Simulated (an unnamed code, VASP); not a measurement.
## One calculation of TiTe2, two programs

File INCAR:

```
ALGO = Normal ; EDIFF = 1E-7
ENCUT = 520 ; GGA = PE
ISIF = 2 ; ISMEAR = 0
LASPH = True ; LCHARG = False
LREAL = False ; LWAVE = False
NBANDS = 19 ; NELM = 60
PREC = Accurate ; SIGMA = 0.15
```

Contents of KPOINTS:

```
k-points
0
Gamma
  12 12 8
```

Contents of POSCAR:

```
TiTe2
1.0
    3.7770008876      0.0000000000      0.0000000000
   -1.8885004438      3.2709787188      0.0000000000
    0.0000000000      0.0000000000      6.8229000000
Ti Te
1 2
Direct
    0.0000000000      0.0000000000      0.0000000000
    0.6666666667      0.3333333333      0.2628000000
    0.3333333333      0.6666666667      0.7372000000
```

Input for the unnamed code:

```yaml
crystal:
  lattice:
    - [3.7770008876, 0.0, 0.0]
    - [-1.8885004438, 3.2709787188, 0.0]
    - [0.0, 0.0, 6.8229]
  atoms:
    - { symbol: Ti, position: [0.0, 0.0, 0.0] }
    - { symbol: Te, position: [0.6666666667, 0.3333333333, 0.2628] }
    - { symbol: Te, position: [0.3333333333, 0.6666666667, 0.7372] }
basis:
  ecutwfc: 420
kpoints:
  mp_grid: { grid: [12, 12, 8] }
hamiltonian:
  xc: pbe
scf:
  occupations: { method: gaussian, width: 0.15 }
output:
  forces: true
  stress: true
  eigenvalues: true
```

Change from the starting cell: strain +0.000 along x and y, +0.050 along z, atoms carried along.

Alike in both runs: task single point; functional PBE; k mesh 12 × 12 × 8; occupations gaussian, width 0.15 eV; no spin polarisation.

|  | VASP | unnamed code |
| --- | --- | --- |
| version | VASP 6.6.1 | unnamed code |
| potentials or method | VASP PAW PBE potentials, release 64 (Ti_sv, Te) | scalar-relativistic, plane waves, PAW |
| plane-wave cutoff (eV) | 520 | 420 |
| valence electrons in the cell | 24 | 44 |

|  | VASP | unnamed code | unnamed code less VASP |
| --- | --- | --- | --- |
| gap on the k mesh at the Fermi level (eV) | none | none | - |
| pressure (GPa) | -2.2 | -2.1 | +0.01 |
| traceless stress, the component that is largest in VASP (GPa) | -1.05 | -1.07 | -0.013 |
| rms of the force components (eV/Å) | 0.260 | 0.266 | +0.0053 |

Atom by atom the forces differ by 0.005 eV/Å (rms over components). A gap of «none» marks a metal or a gap that the smearing closes. VASP's potentials hold 24 valence electrons a cell and the unnamed code's 44, so a difference there can come from the potentials and not from the codes.

Neither program's run includes spin-orbit coupling.

Cost of the runs:

|  | unnamed code | VASP |
| --- | --- | --- |
| wall time | 12 s | not given |
| run on | 1 thread | 1 core |
| processor | Arm Neoverse V2 | Intel Xeon Platinum 8259CL (Skylake/Cascade Lake) |
| launch command | `dft run input.yaml --threads 1 --pin off --max-ram 2560MiB --backend cpu --events-out ev --progress --plain --runs-dir out` | `mpirun -np 1 vasp_std > vasp.out` |

Each run was timed once on a host shared with other jobs, which can slow it. A run may also have computed things that aren't shown. The unnamed code was a development build. These times show the scale of the cost.
